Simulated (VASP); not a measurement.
# SnPbO2 (P4mm) in VASP: further runs

The runs below take SnPbO2 through single point, with PBE, r2SCAN.

Everything below comes from runs of VASP 6.6.1. Logs are shortened: lines on timing, memory, paths and dates and some standing lists are left out, and cuts for length are marked.

## 1. The cell of the first run

Symmetry: P4mm, No. 99, tetragonal system. The conventional cell has a = 3.868 Å, b = 3.868 Å, c = 4.898 Å, α = 90.00°, β = 90.00°, γ = 90.00°. Within 3.1 Å of Pb (site symmetry 4mm) lie 4 O at 2.34 Å. Within 2.9 Å of Sn (site symmetry 4mm) lie 4 O at 2.19 Å. O (site symmetry 2mm) has 2 Sn at 2.19 Å and 2 Pb at 2.34 Å and 4 O at 2.74 Å within 2.9 Å.

## 2. Single point, PBE

Contents of INCAR:

```
SYSTEM = SnPbO2
PREC = Accurate
ENCUT = 520
EDIFF = 1E-6
ISMEAR = 0
SIGMA = 0.01
LREAL = .False.
LASPH = .True.
NELM = 100
ALGO = Normal
ISIF = 2
LWAVE = .False.
LCHARG = .False.
GGA = PE
NBANDS = 28
```

Contents of KPOINTS:

```
Automatic mesh
0
Gamma
  4 4 4
  0 0 0
```

Contents of POSCAR:

```
SnPbO2
1.0
    3.8682734985      0.0000000000      0.0000000000
    0.0000000000      3.8682734985      0.0000000000
    0.0000000000      0.0000000000      4.8975259038
Pb Sn O
1 1 2
Direct
    0.0000000000      0.0000000000      0.2543065904
    0.5000000000      0.5000000000      0.7752054720
    0.5000000000      0.0000000000     -0.0147560312
    0.0000000000      0.5000000000     -0.0147560312
```

Potentials or basis: VASP PAW PBE potentials, release 64 (Pb_d, Sn_d, O).

Run with:

```
$ cat potpaw_PBE.64/Pb_d/POTCAR potpaw_PBE.64/Sn_d/POTCAR potpaw_PBE.64/O/POTCAR > POTCAR
$ mpirun -np 1 vasp_std > vasp.out
```

OUTCAR:

```text
SYSTEM = SnPbO2
   PREC = Accurate
   ENCUT = 520
   EDIFF = 1E-6
   ISMEAR = 0
   LREAL = .False.
   LASPH = .True.
   NELM = 100
   ISIF = 2
   GGA = PE

 ion  position               nearest neighbor table
   1  0.000  0.000  0.254-   3 2.34   4 2.34   4 2.34   3 2.34   2 3.60   2 3.60   2 3.60   2 3.60
                             2 3.74   2 3.74   2 3.74   2 3.74
   2  0.500  0.500  0.775-   3 2.19   4 2.19   3 2.19   4 2.19   1 3.60   1 3.60   1 3.60   1 3.60
                             1 3.74   1 3.74   1 3.74   1 3.74
   3  0.500  0.000  0.985-   2 2.19   2 2.19   1 2.34   1 2.34
   4  0.000  0.500  0.985-   2 2.19   2 2.19   1 2.34   1 2.34

  LATTYP: Found a simple tetragonal cell.
 ALAT       =     3.8682734985
 C/A-ratio  =     1.2660753966

  Lattice vectors:

 A1 = (   3.8682734985,   0.0000000000,   0.0000000000)
 A2 = (   0.0000000000,   3.8682734985,   0.0000000000)
 A3 = (   0.0000000000,   0.0000000000,   4.8975259038)

Analysis of symmetry for initial positions (statically):
=====================================================================
 Subroutine PRICEL returns:
 Original cell was already a primitive cell.

 Routine SETGRP: Setting up the symmetry group for a
 simple tetragonal supercell.

 Subroutine GETGRP returns: Found  8 space group operations
 (whereof  8 operations were pure point group operations)
 out of a pool of 16 trial point group operations.

The static configuration has the point symmetry C_4v.

Analysis of symmetry for dynamics (positions and initial velocities):
=====================================================================
 Subroutine PRICEL returns:
 Original cell was already a primitive cell.

 Routine SETGRP: Setting up the symmetry group for a
 simple tetragonal supercell.

 Subroutine GETGRP returns: Found  8 space group operations
 (whereof  8 operations were pure point group operations)
 out of a pool of 16 trial point group operations.

The dynamic configuration has the point symmetry C_4v.

 Subroutine INISYM returns: Found  8 space group operations
 (whereof  8 operations are pure point group operations),
 and found     1 'primitive' translations

----------------------------------------------------------------------------------------

                                     Primitive cell

  volume of cell :      73.2843

  direct lattice vectors                    reciprocal lattice vectors
     3.868273498  0.000000000  0.000000000     0.258513262  0.000000000  0.000000000
     0.000000000  3.868273498  0.000000000     0.000000000  0.258513262  0.000000000
     0.000000000  0.000000000  4.897525904     0.000000000  0.000000000  0.204184729

  length of vectors
     3.868273498  3.868273498  4.897525904     0.258513262  0.258513262  0.204184729

  position of ions in fractional coordinates (direct lattice)
     0.000000000  0.000000000  0.254306590
     0.500000000  0.500000000  0.775205472
     0.500000000  0.000000000  0.985243969
     0.000000000  0.500000000  0.985243969

  ion indices of the primitive-cell ions
   primitive index   ion index
                 1           1
                 2           2
                 3           3
                 4           4

----------------------------------------------------------------------------------------

 KPOINTS: Automatic mesh

Automatic generation of k-mesh.
 Grid dimensions read from file:
 generate k-points for:    4    4    4

 Generating k-lattice:

  Cartesian coordinates                     Fractional coordinates (reciprocal lattice)
     0.064628315  0.000000000  0.000000000     0.250000000  0.000000000  0.000000000
     0.000000000  0.064628315  0.000000000     0.000000000  0.250000000  0.000000000
     0.000000000  0.000000000  0.051046182     0.000000000  0.000000000  0.250000000

  Length of vectors
     0.064628315  0.064628315  0.051046182

  Shift w.r.t. Gamma in fractional coordinates (k-lattice)
     0.000000000  0.000000000  0.000000000

 Subroutine IBZKPT returns following result:
 ===========================================

 Found     18 irreducible k-points:

 Following reciprocal coordinates:
            Coordinates               Weight
  0.000000  0.000000  0.000000      1.000000
  0.250000  0.000000  0.000000      4.000000
  0.500000  0.000000  0.000000      2.000000
  0.250000  0.250000  0.000000      4.000000
  0.500000  0.250000  0.000000      4.000000
  0.500000  0.500000  0.000000      1.000000
[... 10 lines left out ...]
  0.500000  0.250000  0.500000      4.000000
  0.500000  0.500000  0.500000      1.000000
   k-points           NKPTS =     18   k-points in BZ     NKDIM =     18   number of bands    NBANDS=     28
   number of dos      NEDOS =    301   number of ions     NIONS =      4
   total plane-waves  NPLWV =  32400
   dimension x,y,z NGX =    30 NGY =   30 NGZ =   36
   dimension x,y,z NGXF=    60 NGYF=   60 NGZF=   72
   ions per type =               1   1   2
   NGX,Y,Z   is equivalent  to a cutoff of  12.89, 12.89, 12.22 a.u.
   NGXF,Y,Z  is equivalent  to a cutoff of  25.79, 25.79, 24.44 a.u.
 SYSTEM =  SnPbO2
   PREC   = accura    normal or accurate (medium, high low for compatibility)
   ISTART =      0    job   : 0-new  1-cont  2-samecut
   ICHARG =      2    charge: 1-file 2-atom 10-const
   ISPIN  =      1    spin polarized calculation?
   LNONCOLLINEAR =      F non collinear calculations
   LSORBIT =      F    spin-orbit coupling
   LASPH  =      T    aspherical Exc in radial PAW
   ENCUT  =  520.0 eV  38.22 Ry    6.18 a.u.   7.19  7.19  9.11*2*pi/ulx,y,z
   NELM   =    100;   NELMIN=  2; NELMDL= -5     # of ELM steps
   EDIFF  = 0.1E-05   stopping-criterion for ELM
   LREAL  =      F    real-space projection
[... 7 lines left out ...]
   TEBEG  =    0.0;   TEEND  =   0.0 temperature during run
   PSTRESS=    0.0 pullay stress
   NELECT =      40.0000    total number of electrons
   NUPDOWN=      -1.0000    fix difference up-down
   EMIN   =  10.00;   EMAX   =-10.00  energy-range for DOS
   EFERMI =   0.00;   METHOD = LEGACY
   ISMEAR =     0;   SIGMA  =   0.01  broadening in eV -4-tet -1-fermi 0-gaus
   EFERMI_NEDOS =   21; number of points for ismear=-14 and -15
   IALGO  =     38    algorithm
   IMIX   =      4    mixing-type and parameters
     AMIX     =   0.40;   BMIX     =  1.00
     AMIX_MAG =   1.60;   BMIX_MAG =  1.00
  volume/ion in A,a.u.               =      18.32       123.64
  Fermi-wavevector in a.u.,A,eV,Ry     =   1.337903  2.528269 24.354199  1.789983
  Thomas-Fermi vector in A             =   2.466415
   LORBIT       =      0    0 simple, 1 ext, 2 COOP (PROOUT), +10 PAW based schemes
   GGA     = PE    functional components
   LHFCALC =     F    Hartree Fock is set to
   AEXX    =    0.0000 exact exchange contribution
   IVDW    =     0    specifies the selected vdW correction
   LEPSILON=     F    determine dielectric tensor
   LRPA    =     F    only Hartree local field effects (RPA)
 non-spin polarized calculation
 Gauss-broadening in eV      SIGMA  =   0.01
  energy-cutoff  :      520.00
  volume of cell :       73.28
 maximum number of plane-waves:      2000
 NGX is ok and might be reduce to    30
   NGX = 15   NGY = 15   NGZ = 19

 number of electron      40.0000000 magnetization

 Free energy of the ion-electron system (eV)
  ---------------------------------------------------
  ext. energy  EPLUGINS =         0.00000000
  ---------------------------------------------------
  free energy    TOTEN  =       -22.07175385 eV

  energy without entropy =      -22.07175385  energy(sigma->0) =      -22.07175385

 E-fermi :   6.3930     XC(G=0): -10.1540

 val. band max:        6.3415177432   @ k =   0.0000   0.0000   0.0000
 cond. band min:       6.9167234571   @ k =   0.5000   0.5000   0.0000
 fundamental gap:      0.5752057139
 Fermi energy:         6.3930306022

 k-point     1 :       0.0000    0.0000    0.0000
  band No.  band energies     occupation
      1     -14.9805      2.00000
      2     -14.6527      2.00000
      3     -14.6463      2.00000
      4     -14.6463      2.00000
      5     -14.6032      2.00000
      6     -13.0339      2.00000
[... 20 lines left out ...]
     27      13.4871      0.00000
     28      14.0390      0.00000

 k-point     2 :       0.2500    0.0000    0.0000
  band No.  band energies     occupation
      1     -14.9399      2.00000
      2     -14.7457      2.00000
      3     -14.6447      2.00000
      4     -14.6119      2.00000
      5     -14.6107      2.00000
      6     -12.7361      2.00000
[... 20 lines left out ...]
     27      14.0070      0.00000
     28      17.0852      0.00000

 k-point     3 :       0.5000    0.0000    0.0000
  band No.  band energies     occupation
      1     -14.8640      2.00000
      2     -14.8516      2.00000
      3     -14.6429      2.00000
      4     -14.6185      2.00000
      5     -14.5934      2.00000
      6     -12.1912      2.00000
[... 20 lines left out ...]
     27      15.2265      0.00000
     28      15.2449      0.00000

 k-point     4 :       0.2500    0.2500    0.0000
  band No.  band energies     occupation
      1     -14.9054      2.00000
      2     -14.7760      2.00000
      3     -14.6552      2.00000
      4     -14.6194      2.00000
      5     -14.6034      2.00000
      6     -12.5062      2.00000
[... 392 lines left out ...]
     27      16.6153      0.00000
     28      17.4282      0.00000

 k-point    17 :       0.5000    0.2500    0.5000
  band No.  band energies     occupation
      1     -14.8538      2.00000
      2     -14.8448      2.00000
      3     -14.6497      2.00000
      4     -14.6278      2.00000
      5     -14.5881      2.00000
      6     -12.1070      2.00000
[... 20 lines left out ...]
     27      16.8416      0.00000
     28      17.1659      0.00000

 k-point    18 :       0.5000    0.5000    0.5000
  band No.  band energies     occupation
      1     -14.8479      2.00000
      2     -14.8479      2.00000
      3     -14.6366      2.00000
      4     -14.6320      2.00000
      5     -14.5830      2.00000
      6     -12.0063      2.00000
[... 20 lines left out ...]
     27      17.0044      0.00000
     28      17.3358      0.00000

------------------------ aborting loop because EDIFF is reached ----------------------------------------

  FORCE on cell =-STRESS in cart. coord.  units (eV):
  Direction    XX          YY          ZZ          XY          YZ          ZX
  --------------------------------------------------------------------------------------
  -------------------------------------------------------------------------------------
  Total        2.5237354      2.5237354      2.0042184      0.0000000      0.0000000      0.0000000
  in kB       55.1751245     55.1751245     43.8171913      0.0000000      0.0000000      0.0000000
  external PRESSURE =      51.3891467 kB  Pullay stress =       0.0000000 kB

 VOLUME and BASIS-vectors are now :
 -----------------------------------------------------------------------------
  energy-cutoff  :      520.00
  volume of cell :       73.28
      direct lattice vectors                 reciprocal lattice vectors
     3.868273498  0.000000000  0.000000000     0.258513262  0.000000000  0.000000000
     0.000000000  3.868273498  0.000000000     0.000000000  0.258513262  0.000000000
     0.000000000  0.000000000  4.897525904     0.000000000  0.000000000  0.204184729

 POSITION                                       TOTAL-FORCE (eV/Angst)
 -----------------------------------------------------------------------------------
      0.00000      0.00000      1.24547         0.000000      0.000000      0.421015
      1.93414      1.93414      3.79659         0.000000     -0.000000     -0.553403
      1.93414      0.00000      4.82526        -0.000000      0.000000      0.066194
      0.00000      1.93414      4.82526         0.000000      0.000000      0.066194
 -----------------------------------------------------------------------------------
    total drift:                                0.000000     -0.000000      0.001396

  FREE ENERGIE OF THE ION-ELECTRON SYSTEM (eV)
  ---------------------------------------------------
  free  energy   TOTEN  =       -22.0717538516 eV

  energy  without entropy=      -22.0717538516  energy(sigma->0) =      -22.07175385
```

It took 28 s on 1 thread of Intel Xeon Platinum 8488C (Sapphire Rapids), shared host; peak memory 0.2 GiB.

What came out:

```yaml
Free_energy: -22.0718 eV
Pressure: 5.1 GPa
Largest_force: 0.553 eV/Å
Band_gap_on_the_k_mesh: 0.58 eV, indirect (least direct gap 1.77 eV)
```

Forces on the atoms (eV/Å):
```
Pb   0.000  0.000  0.421
Sn   0.000  0.000 -0.553
O    0.000  0.000  0.066
O    0.000  0.000  0.066
```

Levels at points of the mesh, in eV from the valence-band top:
```tsv
k point	band 18	band 19	band 20	band 21	band 22	band 23
(0.00, 0.00, 0.00)	-2.41	-2.41	0.00	2.35	5.08	5.08
(0.50, 0.00, 0.00)	-3.63	-2.52	-1.99	3.23	3.45	5.98
(0.50, 0.50, 0.00)	-2.01	-1.60	-1.19	0.58	0.58	4.39
(0.00, 0.00, 0.50)	-2.42	-2.42	-1.60	1.89	3.46	3.46
(0.50, 0.00, 0.50)	-3.57	-1.88	-0.92	2.79	2.89	5.68
(0.50, 0.50, 0.50)	-2.01	-1.82	-1.60	2.81	2.81	4.57
```

Caveat: spin-orbit coupling is left out, which moves the levels of the heavy elements.

(Continued in part 2 of 2.)
